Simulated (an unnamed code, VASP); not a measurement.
# One calculation of TiAl, two programs

```xyz
2
Lattice="2.9617 0.0000 0.0000 -1.4809 2.5649 0.0000 0.0000 0.0000 4.6199" Properties=species:S:1:pos:R:3 pbc="T T T"
Ti    0.0000    0.0000    0.0000
Al    0.0000    1.7100    2.3100
```

Change from the starting cell: strain +0.040 along x and y, +0.000 along z, atoms carried along.

Alike in both runs: task single point; functional PBEsol; k mesh 24 × 24 × 14; occupations gaussian, width 0.15 eV; no spin polarisation.

```csv
,VASP,unnamed code
version,VASP 6.6.1,unnamed code
potentials or method,"VASP PAW PBE potentials, release 64 (Ti_sv, Al)","scalar-relativistic, plane waves, PAW"
plane-wave cutoff (eV),520,420
valence electrons in the cell,15,15
```

```csv
,VASP,unnamed code,unnamed code less VASP
gap on the k mesh at the Fermi level (eV),none,none,-
pressure (GPa),-7.0,-7.1,-0.11
"traceless stress, the component that is largest in VASP (GPa)",2.03,1.97,-0.056
```

VASP's potentials were made for PBE, not for PBEsol. A gap of «none» marks a metal or a gap that the smearing closes.

Run times:

|  | VASP | unnamed code |
| --- | --- | --- |
| wall time | not given | 5.6 s |
| run on | 1 core | 2 threads |
| processor | Intel Xeon 8259CL | Intel Xeon 6975P-C (Granite Rapids) |
| launch command | `mpirun -np 1 vasp_std > vasp.out` | `dft run input.yaml --threads 2 --pin off --max-ram 5120MiB --backend cpu --events-out ev --progress --plain --runs-dir out` |

Each run was timed once on a shared host, so it is rough. A time includes anything else that the run computed. The unnamed code was a development build. These times show the scale of the cost.
